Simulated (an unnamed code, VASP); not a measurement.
## SiO2: VASP beside the unnamed code

INCAR

```
PREC = Accurate ; ENCUT = 910
EDIFF = 1E-6 ; ISMEAR = 0
SIGMA = 0.05 ; LREAL = F
LASPH = T ; NELM = 120
ALGO = Normal ; ISIF = 2
LWAVE = F ; LCHARG = F
GGA = CA ; NBANDS = 25
GGA_COMPAT = F
```

KPOINTS

```
regular mesh
0
Gamma
  6 6 8
```

POSCAR

```
SiO2
1.0
    4.0554000000      0.0000000000      0.0000000000
    0.0000000000      4.0554000000      0.0000000000
    0.0000000000      0.0000000000      2.8529000000
Si O
2 4
Direct
    0.5000000000      0.5000000000      0.5000000000
    0.0000000000      0.0000000000      0.0000000000
    0.6944252994      0.6944252994      0.0000000000
    0.1944252994      0.8055747006      0.5000000000
    0.3055747006      0.3055747006      0.0000000000
    0.8055747006      0.1944252994      0.5000000000
```

Input for the unnamed code:

```yaml
crystal:
  lattice:
    - [4.0554, 0.0, 0.0]
    - [0.0, 4.0554, 0.0]
    - [0.0, 0.0, 2.8529]
  atoms:
    - { symbol: Si, position: [0.5, 0.5, 0.5] }
    - { symbol: Si, position: [0.0, 0.0, 0.0] }
    - { symbol: O, position: [0.6944252994, 0.6944252994, 0.0] }
    - { symbol: O, position: [0.1944252994, 0.8055747006, 0.5] }
    - { symbol: O, position: [0.3055747006, 0.3055747006, 0.0] }
    - { symbol: O, position: [0.8055747006, 0.1944252994, 0.5] }
basis:
  ecutwfc: 520.0
kpoints:
  mp_grid: { grid: [6, 6, 8] }
hamiltonian:
  xc: lda
  pseudopotentials: { kind: paw, paw: { folder: soft_1 } }
scf:
  occupations: { method: gaussian, width: 0.05 }
output:
  forces: true
  stress: true
  eigenvalues: true
  write_density: true
  write_potential: true
  elf: true
  volumetric_format: npy
```

Alike in both runs: task single point; functional LDA; k mesh 6 × 6 × 8; occupations gaussian, width 0.05 eV; no spin polarisation.

|  | VASP | unnamed code |
| --- | --- | --- |
| version | VASP 6.6.1 | unnamed code |
| potentials or method | VASP PAW LDA potentials, release 64 (Si, O_h), cutoff 910 eV | scalar-relativistic, plane waves, PAW |
| valence electrons in the cell | 32 | 32 |

|  | VASP | unnamed code | unnamed code less VASP |
| --- | --- | --- | --- |
| gap on the k mesh at the Fermi level (eV) | 5.07 | 5.06 | -0.014 |
| least direct gap on the mesh (eV) | 5.07 | 5.06 | -0.014 |
| rms of the force components (eV/Å) | 0.190 | 0.192 | +0.0021 |

LDA's correlation is that of Perdew and Zunger in VASP and of Perdew and Wang (1992) in the unnamed code. Atom by atom the forces differ by 0.002 eV/Å (rms over components).

Noted on VASP's run: the cutoff is short for stress, so the pressure is rough.

Time and hardware:

- unnamed code: 5.5 s of wall time on 2 threads of an Arm Neoverse N1, started by `dft run input.yaml --threads 2 --pin off --max-ram 4096MiB --backend cpu --events-out ev --progress --plain --runs-dir out`.

Each time is that of a single run on a host shared with other jobs, which can slow it. A run may also have computed things that aren't shown. The unnamed code was a development build. These times show the scale of the cost.
